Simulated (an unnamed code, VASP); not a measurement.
**NbAl2B3: VASP beside the unnamed code**

```
Al Nb B
1.0
     4.81926    0.00000    0.00000
    -2.40963    4.17360    0.00000
     0.00000    0.00000    4.38914
Al Nb B
2 1 3
Direct
  0.33333 0.66667 0.50000
  0.66667 0.33333 0.50000
  0.00000 0.00000 0.50000
  0.33333 0.66667 0.00000
  0.66667 0.33333 0.00000
  0.00000 0.00000 0.00000
```

Alike in both runs: task relaxation of cell and atoms; functional PBE; k mesh 12 × 12 × 8; occupations gaussian, width 0.1 eV; no spin polarisation.

|  | VASP | unnamed code |
| --- | --- | --- |
| version | VASP 6.6.1 | unnamed code |
| potentials or method | VASP PAW PBE potentials, release 64 (Al, Nb_sv, B) | scalar-relativistic, plane waves, PAW |
| plane-wave cutoff (eV) | 600 | 420 |
| valence electrons in the cell | 28 | 28 |

|  | VASP | unnamed code | unnamed code less VASP |
| --- | --- | --- | --- |
| gap on the k mesh at the Fermi level, each at its own relaxed structure (eV) | none | none | - |
| relaxed volume (Å³/atom) | 14.56 | 14.58 | +0.020 |
| relaxed length of the cell vector where the two differ most in proportion (Å) | 4.778 | 4.781 | +0.0032 |

A gap of «none» marks a metal or a gap that the smearing closes.

Cost of the runs:

|  | VASP | unnamed code |
| --- | --- | --- |
| wall time | not given | 24 s |
| run on | 1 core | 1 thread |
| processor | Intel Xeon 8259CL | Intel Xeon 6975P-C (Granite Rapids) |
| launch command | `mpirun -np 1 vasp_std > vasp.out` | `dft run input.yaml --threads 1 --pin off --max-ram 2560MiB --backend cpu --events-out ev --progress --plain --runs-dir out` |

Each run was timed once on a host shared with other jobs, which can slow it. The unnamed code's time covers its whole relaxation, of 5 steps. The unnamed code was a development build.
